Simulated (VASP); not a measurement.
Nd3Si2I:

```
CELL_PARAMETERS angstrom
-3.29292 3.29292 4.27666
3.29292 -3.29292 4.27666
3.29292 3.29292 -4.27666
ATOMIC_POSITIONS crystal
Nd 0.50000 0.00000 0.50000
Nd 0.00000 0.50000 0.50000
Nd 0.00000 0.00000 0.00000
Si 0.74211 0.74211 0.00000
Si 0.25789 0.25789 0.00000
I 0.50000 0.50000 0.00000
```

The cell was generated, and may not be a known phase.

- Program: VASP 6.6.1
- Task: relaxation of cell and atoms
- Functional: PBE
- Potentials or basis: VASP PAW PBE potentials, release 64 (Nd_3, Si, I), 4f in core
- Cutoff: 500 eV
- k mesh: 3 × 3 × 3
- Occupations: gaussian, width 0.15 eV
- Spin: no spin polarisation

At the start: pressure 19.0 GPa; volume 30.92 Å³/atom.

Where does the relaxation end?

Over 6 steps the energy falls by 1154.8 meV/atom and the volume is 35.49 Å³/atom (+14.8 %); space group I4/mmm (No. 139, to 0.1 Å) before and after.

Step by step:
| step | energy change (eV) | largest force (eV/Å) | pressure (GPa) | volume (Å³) |
| --- | --- | --- | --- | --- |
| 1 | 0.0000 | 4.0316 | 18.95 | 185.49 |
| 2 | -5.4434 | 1.1115 | -3.30 | 278.03 |
| 3 | -6.8141 | 0.0257 | -1.43 | 230.56 |
| 4 | -6.8141 | 0.0515 | -1.35 | 229.68 |
| 5 | -6.9014 | 0.0163 | -0.64 | 220.41 |
| 6 | -6.9287 | 0.0025 | -0.01 | 212.91 |

Final structure:
```yaml
crystal:
  lattice:
    - [-3.13093, 3.13093, 5.42988]
    - [3.13093, -3.13093, 5.42988]
    - [3.13093, 3.13093, -5.42988]
  atoms:
    - { symbol: Nd, position: [0.50000, 0.00000, 0.50000] }
    - { symbol: Nd, position: [0.00000, 0.50000, 0.50000] }
    - { symbol: Nd, position: [0.00000, 0.00000, 0.00000] }
    - { symbol: Si, position: [0.75677, 0.75677, 0.00000] }
    - { symbol: Si, position: [0.24323, 0.24323, 0.00000] }
    - { symbol: I, position: [0.50000, 0.50000, 0.00000] }
```

Caveat: the k points lie up to 0.39 Å⁻¹ apart in the final cell, too coarse for converged energies and pressures of a metal; the run has no spin polarisation.

Time and hardware: the PBE cell relaxation behind this (6 atoms in its input) took 3.4 min of wall time on one MPI rank of AMD EPYC 9R45 (Zen 5). The command was `mpirun -np 1 vasp_std > vasp.out`. The host was shared with other jobs, which can slow a run.
